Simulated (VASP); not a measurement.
# KCl (Fm-3m) in VASP: single point with PBE

Aim: the single point of KCl with PBE.

All numbers are computed with VASP 6.6.1; they aren't measurements. Logs are shortened: lines on timing, memory, paths and dates and some standing lists are left out, and cuts for length are marked.

### Step 1. The cell of the first run

The structure is cubic, space group Fm-3m (No. 225). Conventional cell: a = 6.381 Å, b = 6.381 Å, c = 6.381 Å, α = 90.00°, β = 90.00°, γ = 90.00°. Within 4.2 Å of K (site symmetry m-3m) lie 6 Cl at 3.19 Å. Within 4.2 Å of Cl (site symmetry m-3m) lie 6 K at 3.19 Å.

### Step 2. Single point, PBE

File INCAR:

```
SYSTEM = KCl
ALGO = Normal ; EDIFF = 1E-6
ENCUT = 500 ; GGA = PE
GGA_COMPAT = .False. ; ISIF = 2
ISMEAR = 0 ; LASPH = .True.
LCHARG = .False. ; LREAL = .False.
LWAVE = .False. ; NBANDS = 24
NELM = 120 ; PREC = Accurate
SIGMA = 0.1
```

File KPOINTS:

```
k-points
0
Gamma
  4 4 4
  0 0 0
```

File POSCAR:

```
KCl
1.0
    4.5123320386      0.0000000000      0.0000000000
    0.0000000000      4.5123320386      0.0000000000
    0.0000000000      0.0000000000      6.3814011669
K Cl
2 2
Direct
    0.0000000000      0.0000000000      0.0000000000
    0.5000000000      0.5000000000      0.5000000000
    0.5000000000      0.5000000000      0.0000000000
    0.0000000000      0.0000000000      0.5000000000
```

Potentials or basis: VASP PAW PBE potentials, release 64 (K_sv, Cl).

Run with:

```sh
$ cat potpaw_PBE.64/K_sv/POTCAR potpaw_PBE.64/Cl/POTCAR > POTCAR
$ mpirun -np 1 vasp_std > vasp.out
```

OUTCAR:

```text
SYSTEM = KCl
   EDIFF = 1E-6
   ENCUT = 500
   GGA = PE
   ISIF = 2
   ISMEAR = 0
   LASPH = .True.
   LREAL = .False.
   NELM = 120
   PREC = Accurate

 ion  position               nearest neighbor table
   1  0.000  0.000  0.000-   4 3.19   4 3.19   3 3.19   3 3.19   3 3.19   3 3.19
   2  0.500  0.500  0.500-   3 3.19   3 3.19   4 3.19   4 3.19   4 3.19   4 3.19
   3  0.500  0.500  0.000-   2 3.19   2 3.19   1 3.19   1 3.19   1 3.19   1 3.19
   4  0.000  0.000  0.500-   1 3.19   1 3.19   2 3.19   2 3.19   2 3.19   2 3.19

  LATTYP: Found a simple tetragonal cell.
 ALAT       =     4.5123320386
 C/A-ratio  =     1.4142135624

  Lattice vectors:

 A1 = (   4.5123320386,   0.0000000000,   0.0000000000)
 A2 = (   0.0000000000,   4.5123320386,   0.0000000000)
 A3 = (   0.0000000000,   0.0000000000,   6.3814011669)

Analysis of symmetry for initial positions (statically):
=====================================================================
 Subroutine PRICEL returns following result:

  LATTYP: Found a face centered cubic cell.
 ALAT       =     6.3814011669

  Lattice vectors:

 A1 = (  -2.2561660193,  -2.2561660193,  -3.1907005834)
 A2 = (   2.2561660193,  -2.2561660193,  -3.1907005834)
 A3 = (   0.0000000000,  -4.5123320386,   0.0000000000)

   2 primitive cells build up your supercell.

 Routine SETGRP: Setting up the symmetry group for a
 simple tetragonal supercell.

 Subroutine GETGRP returns: Found 16 space group operations
 (whereof 16 operations were pure point group operations)
 out of a pool of 16 trial point group operations.

The static configuration has the point symmetry D_4h.

Analysis of symmetry for dynamics (positions and initial velocities):
=====================================================================
 Subroutine PRICEL returns following result:

  LATTYP: Found a face centered cubic cell.
 ALAT       =     6.3814011669

  Lattice vectors:

 A1 = (  -2.2561660193,  -2.2561660193,  -3.1907005834)
 A2 = (   2.2561660193,  -2.2561660193,  -3.1907005834)
 A3 = (   0.0000000000,  -4.5123320386,   0.0000000000)

   2 primitive cells build up your supercell.

 Routine SETGRP: Setting up the symmetry group for a
 simple tetragonal supercell.

 Subroutine GETGRP returns: Found 16 space group operations
 (whereof 16 operations were pure point group operations)
 out of a pool of 16 trial point group operations.

The dynamic configuration has the point symmetry D_4h.

 Subroutine INISYM returns: Found 16 space group operations
 (whereof 16 operations are pure point group operations),
 and found     2 'primitive' translations

----------------------------------------------------------------------------------------

                                     Primitive cell

  volume of cell :      64.9663

  direct lattice vectors                    reciprocal lattice vectors
    -2.256166019 -2.256166019 -3.190700583    -0.221614897 -0.000000000 -0.156705396
     2.256166019 -2.256166019 -3.190700583     0.221614897 -0.000000000 -0.156705396
     0.000000000 -4.512332039  0.000000000     0.000000000 -0.221614897  0.156705396

  length of vectors
     4.512332039  4.512332039  4.512332039     0.271421709  0.271421709  0.271421709

  position of ions in fractional coordinates (direct lattice)
     0.000000000  0.000000000  0.000000000
     0.500000000  0.500000000  0.500000000

  ion indices of the primitive-cell ions
   primitive index   ion index
                 1           1
                 2           4

----------------------------------------------------------------------------------------

 KPOINTS: k-points

Automatic generation of k-mesh.
 Grid dimensions read from file:
 generate k-points for:    4    4    4

 Generating k-lattice:

  Cartesian coordinates                     Fractional coordinates (reciprocal lattice)
     0.055403724  0.000000000  0.000000000     0.250000000  0.000000000  0.000000000
     0.000000000  0.055403724  0.000000000     0.000000000  0.250000000  0.000000000
     0.000000000  0.000000000  0.039176349     0.000000000  0.000000000  0.250000000

  Length of vectors
     0.055403724  0.055403724  0.039176349

  Shift w.r.t. Gamma in fractional coordinates (k-lattice)
     0.000000000  0.000000000  0.000000000

 Subroutine IBZKPT returns following result:
 ===========================================

 Found     18 irreducible k-points:

 Following reciprocal coordinates:
            Coordinates               Weight
  0.000000  0.000000  0.000000      1.000000
  0.250000  0.000000  0.000000      4.000000
  0.500000  0.000000  0.000000      2.000000
  0.250000  0.250000  0.000000      4.000000
  0.500000  0.250000  0.000000      4.000000
  0.500000  0.500000  0.000000      1.000000
[... 10 lines left out ...]
  0.500000  0.250000  0.500000      4.000000
  0.500000  0.500000  0.500000      1.000000
   k-points           NKPTS =     18   k-points in BZ     NKDIM =     18   number of bands    NBANDS=     24
   number of dos      NEDOS =    301   number of ions     NIONS =      4
   total plane-waves  NPLWV =  62208
   dimension x,y,z NGX =    36 NGY =   36 NGZ =   48
   dimension x,y,z NGXF=    72 NGYF=   72 NGZF=   96
   ions per type =               2   2
   NGX,Y,Z   is equivalent  to a cutoff of  13.26, 13.26, 12.50 a.u.
   NGXF,Y,Z  is equivalent  to a cutoff of  26.53, 26.53, 25.01 a.u.
 SYSTEM =  KCl
   PREC   = accura    normal or accurate (medium, high low for compatibility)
   ISTART =      0    job   : 0-new  1-cont  2-samecut
   ICHARG =      2    charge: 1-file 2-atom 10-const
   ISPIN  =      1    spin polarized calculation?
   LNONCOLLINEAR =      F non collinear calculations
   LSORBIT =      F    spin-orbit coupling
   LASPH  =      T    aspherical Exc in radial PAW
   ENCUT  =  500.0 eV  36.75 Ry    6.06 a.u.   8.23  8.23 11.63*2*pi/ulx,y,z
   NELM   =    120;   NELMIN=  2; NELMDL= -5     # of ELM steps
   EDIFF  = 0.1E-05   stopping-criterion for ELM
   LREAL  =      F    real-space projection
   EDIFFG = 0.1E-04   stopping-criterion for IOM
   NSW    =      0    number of steps for IOM
   IBRION =     -1    ionic relax: 0-MD 1-quasi-New 2-CG
   NFREE  =      0    steps in history (QN), initial steepest desc. (CG)
   ISIF   =      2    stress and relaxation
   ISYM   =      2    0-nonsym 1-usesym 2-fastsym
   POTIM  = 0.5000    time-step for ionic-motion
   TEBEG  =    0.0;   TEEND  =   0.0 temperature during run
   PSTRESS=    0.0 pullay stress
   NELECT =      32.0000    total number of electrons
   NUPDOWN=      -1.0000    fix difference up-down
   EMIN   =  10.00;   EMAX   =-10.00  energy-range for DOS
   EFERMI =   0.00;   METHOD = LEGACY
   ISMEAR =     0;   SIGMA  =   0.10  broadening in eV -4-tet -1-fermi 0-gaus
   EFERMI_NEDOS =   21; number of points for ismear=-14 and -15
   IALGO  =     38    algorithm
   IMIX   =      4    mixing-type and parameters
     AMIX     =   0.40;   BMIX     =  1.00
     AMIX_MAG =   1.60;   BMIX_MAG =  1.00
  volume/ion in A,a.u.               =      32.48       219.21
  Fermi-wavevector in a.u.,A,eV,Ry     =   1.026169  1.939178 14.327238  1.053022
  Thomas-Fermi vector in A             =   2.160047
   LORBIT       =      0    0 simple, 1 ext, 2 COOP (PROOUT), +10 PAW based schemes
   GGA     = PE    functional components
   LHFCALC =     F    Hartree Fock is set to
   AEXX    =    0.0000 exact exchange contribution
   IVDW    =     0    specifies the selected vdW correction
   LEPSILON=     F    determine dielectric tensor
   LRPA    =     F    only Hartree local field effects (RPA)
 non-spin polarized calculation
 Gauss-broadening in eV      SIGMA  =   0.10
  energy-cutoff  :      500.00
  volume of cell :      129.93
 maximum number of plane-waves:      3352
 NGX is ok and might be reduce to    36

 number of electron      31.9999995 magnetization

 Free energy of the ion-electron system (eV)
  ---------------------------------------------------
  ext. energy  EPLUGINS =         0.00000000
  ---------------------------------------------------
  free energy    TOTEN  =       -13.62148729 eV

  energy without entropy =      -13.62148729  energy(sigma->0) =      -13.62148729

 E-fermi :  -1.4472     XC(G=0):  -7.3696

 val. band max:       -2.0029577228   @ k =   0.0000   0.0000   0.0000
 cond. band min:       3.0421536564   @ k =   0.0000   0.0000   0.0000
 fundamental gap:      5.0451113792
 Fermi energy:        -1.4472460504

 k-point     1 :       0.0000    0.0000    0.0000
  band No.  band energies     occupation
      1     -29.3057      2.00000
      2     -29.2947      2.00000
      3     -14.0756      2.00000
      4     -13.9852      2.00000
      5     -12.8852      2.00000
      6     -12.8126      2.00000
[... 16 lines left out ...]
     23       7.2042      0.00000
     24       7.2042      0.00000

 k-point     2 :       0.2500    0.0000    0.0000
  band No.  band energies     occupation
      1     -29.3027      2.00000
      2     -29.2949      2.00000
      3     -14.1364      2.00000
      4     -14.0775      2.00000
      5     -12.8644      2.00000
      6     -12.7983      2.00000
[... 16 lines left out ...]
     23       7.0860      0.00000
     24       7.5631      0.00000

 k-point     3 :       0.5000    0.0000    0.0000
  band No.  band energies     occupation
      1     -29.2973      2.00000
      2     -29.2973      2.00000
      3     -14.1752      2.00000
      4     -14.1752      2.00000
      5     -12.8186      2.00000
      6     -12.8186      2.00000
[... 16 lines left out ...]
     23       7.7579      0.00000
     24       7.7579      0.00000
[... 352 lines left out ...]
 k-point    17 :       0.5000    0.2500    0.5000
  band No.  band energies     occupation
      1     -29.2959      2.00000
      2     -29.2959      2.00000
      3     -14.1664      2.00000
      4     -14.1664      2.00000
      5     -12.8116      2.00000
      6     -12.8116      2.00000
[... 16 lines left out ...]
     23       7.9920      0.00000
     24       7.9920      0.00000

 k-point    18 :       0.5000    0.5000    0.5000
  band No.  band energies     occupation
      1     -29.2947      2.00000
      2     -29.2947      2.00000
      3     -14.0735      2.00000
      4     -14.0735      2.00000
      5     -12.8488      2.00000
      6     -12.8488      2.00000
[... 16 lines left out ...]
     23       7.6759      0.00000
     24       7.6759      0.00000

------------------------ aborting loop because EDIFF is reached ----------------------------------------

  FORCE on cell =-STRESS in cart. coord.  units (eV):
  Direction    XX          YY          ZZ          XY          YZ          ZX
  --------------------------------------------------------------------------------------
  -------------------------------------------------------------------------------------
  Total        0.0032185      0.0032185      0.0018958      0.0000000      0.0000000      0.0000000
  in kB        0.0396871      0.0396871      0.0233772      0.0000000      0.0000000      0.0000000
  external PRESSURE =       0.0342505 kB  Pullay stress =       0.0000000 kB

 VOLUME and BASIS-vectors are now :
 -----------------------------------------------------------------------------
  energy-cutoff  :      500.00
  volume of cell :      129.93
      direct lattice vectors                 reciprocal lattice vectors
     4.512332039  0.000000000  0.000000000     0.221614897  0.000000000  0.000000000
     0.000000000  4.512332039  0.000000000     0.000000000  0.221614897  0.000000000
     0.000000000  0.000000000  6.381401167     0.000000000  0.000000000  0.156705396

 POSITION                                       TOTAL-FORCE (eV/Angst)
 -----------------------------------------------------------------------------------
      0.00000      0.00000      0.00000        -0.000000     -0.000000     -0.000000
      2.25617      2.25617      3.19070         0.000000      0.000000      0.000000
      2.25617      2.25617      0.00000        -0.000000     -0.000000     -0.000000
      0.00000      0.00000      3.19070        -0.000000     -0.000000     -0.000000
 -----------------------------------------------------------------------------------
    total drift:                                0.000000      0.000000      0.000000

  FREE ENERGIE OF THE ION-ELECTRON SYSTEM (eV)
  ---------------------------------------------------
  free  energy   TOTEN  =       -13.6214872881 eV

  energy  without entropy=      -13.6214872881  energy(sigma->0) =      -13.62148729
```

Wall time 57 s (1 thread of Intel Xeon 8481C, shared host); peak memory 0.25 GiB.

What came out:

```yaml
Free_energy: -13.6215 eV
Pressure: 0.0 GPa
Band_gap_on_the_k_mesh: 5.05 eV
```

Levels at points of the mesh, in eV from the valence-band top:
```tsv
k point	band 14	band 15	band 16	band 17	band 18	band 19
(0.00, 0.00, 0.00)	0.00	0.00	0.00	5.05	6.56	8.16
(0.50, 0.00, 0.00)	-0.31	-0.28	-0.28	7.45	7.45	8.07
(0.50, 0.50, 0.00)	-0.21	-0.21	-0.21	6.56	6.56	8.16
(0.00, 0.00, 0.50)	-0.12	-0.12	-0.12	6.47	6.47	7.26
(0.50, 0.00, 0.50)	-0.29	-0.29	-0.29	7.47	7.47	8.43
(0.50, 0.50, 0.50)	-0.45	-0.45	-0.45	7.97	7.97	7.97
```
